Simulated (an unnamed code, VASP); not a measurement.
## One calculation of Ti, two programs

Contents of POSCAR:

```
Ti
1.0
   -1.6258948694      1.6665422411      1.6258948694
    1.6258948694     -1.6665422411      1.6258948694
    1.6258948694      1.6665422411     -1.6258948694
Ti
1
Direct
    0.0000000000      0.0000000000      0.0000000000
```

File INCAR.step1:

```
PREC = Accurate ; ENCUT = 520
ISMEAR = 0 ; SIGMA = 0.15
LREAL = F ; LASPH = T
NELM = 60 ; NBANDS = 12
GGA = PE ; ALGO = Normal
EDIFF = 1E-4 ; LWAVE = T
LCHARG = F
```

INCAR.step2

```
PREC = Accurate ; ENCUT = 520
EDIFF = 1E-6 ; ISMEAR = 0
SIGMA = 0.15 ; LREAL = F
LASPH = T ; NELM = 60
ALGO = Normal ; ISIF = 2
LWAVE = F ; LCHARG = F
METAGGA = R2SCAN ; LMIXTAU = T
NBANDS = 12 ; ISTART = 1
```

The input KPOINTS:

```
regular mesh
0
Gamma
  26 26 26
```

Input for the unnamed code:

```yaml
crystal:
  lattice:
    - [-1.6258948694, 1.6665422411, 1.6258948694]
    - [1.6258948694, -1.6665422411, 1.6258948694]
    - [1.6258948694, 1.6665422411, -1.6258948694]
  atoms:
    - { symbol: Ti, position: [0.0, 0.0, 0.0] }
basis:
  ecutwfc: 500
kpoints:
  mp_grid: { grid: [26, 26, 26] }
hamiltonian:
  xc: r2scan
scf:
  occupations: { method: gaussian, width: 0.15 }
output:
  forces: true
  stress: true
  eigenvalues: true
```

Change from the starting cell: strain +0.0250 x Voigt [0, 1, 0, 0, 0, 0], atoms carried along.

Alike in both runs: task single point; functional r2SCAN; k mesh 26 × 26 × 26; occupations gaussian, width 0.15 eV; no spin polarisation.

```csv
,VASP,unnamed code
version,VASP 6.6.1,unnamed code
potentials or method,"VASP PAW PBE potentials, release 64 (Ti_sv)","scalar-relativistic, plane waves, PAW"
plane-wave cutoff (eV),520,500
valence electrons in the cell,12,12
```

|  | VASP | unnamed code | unnamed code less VASP |
| --- | --- | --- | --- |
| gap on the k mesh at the Fermi level (eV) | none | none | - |
| pressure (GPa) | -2.2 | -2.5 | -0.27 |
| traceless stress, the component that is largest in VASP (GPa) | 0.61 | 0.61 | -0.007 |

VASP's potentials were made for PBE, not for r2SCAN. A gap of «none» marks a metal or a gap that the smearing closes.

How long it took:

|  | unnamed code | VASP |
| --- | --- | --- |
| wall time | 30 s | not given |
| run on | 1 thread | 1 core |
| processor | Arm Neoverse V1 | virtual AMD Turin |
| launch command | `dft run input.yaml --threads 1 --pin off --max-ram 2560MiB --backend cpu --events-out ev --progress --plain --runs-dir out` | `mpirun -np 1 vasp_std > vasp.out` |

Each run was timed once on a shared host, so it is rough. A time includes anything else that the run computed. The unnamed code was a development build. These times show the scale of the cost.
